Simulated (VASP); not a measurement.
Runs of VASP 6.6.1 on NaH. The structure is that of space group Immm (No. 71), or close to it. The cells are those of the table. 

```csv
cell,gap on the mesh (eV),pressure (GPa)
"a = 3.512, b = 3.512, c = 3.263 Å, angles 62.3, 62.3, 60.1°, 2 atoms",(a),-1.6
"a = 3.515, b = 3.515, c = 3.136 Å, angles 63.5, 63.5, 62.4°, 2 atoms",3.70,-1.4
"a = 3.481, b = 3.481, c = 3.263 Å, angles 62.1, 62.1, 60.7°, 2 atoms",4.03,-1.3
"a = 3.521, b = 3.521, c = 3.009 Å, angles 64.7, 64.7, 64.8°, 2 atoms",3.36,-1.3
"a = 3.529, b = 3.529, c = 2.881 Å, angles 65.9, 65.9, 67.1°, 2 atoms",2.97,-1.1
"a = 3.451, b = 3.451, c = 3.263 Å, angles 61.8, 61.8, 61.3°, 2 atoms",4.08,-1.0
"a = 3.490, b = 3.490, c = 3.009 Å, angles 64.5, 64.5, 65.4°, 2 atoms",3.41,-1.0
"a = 3.485, b = 3.485, c = 3.136 Å, angles 63.3, 63.3, 63.1°, 2 atoms",(b),-1.1
```

Alike in all rows: task single point; level r2SCAN; potentials or basis VASP PAW PBE potentials, release 64 (Na_pv, H); no spin polarisation; k mesh 8 × 8 × 8; cutoff (eV) 520; smearing fermi-dirac 0.2 eV.

Question: Fill in the values left out.

Answer: (a) 3.99; (b) 3.74.

Caveats: the PAW data sets were made with another functional, which shifts forces and pressure a little.

A k mesh can miss the band edges.

Run times: 8 timed runs behind this (r2SCAN single point; inputs of 2 atoms) took 96 s to 2.3 min of wall time each (median 1.8 min), on one MPI rank of AMD EPYC 7R13 (Zen 3). Launch command: `mpirun -np 1 vasp_std > vasp.out`. The hosts were shared, so the times are rough.
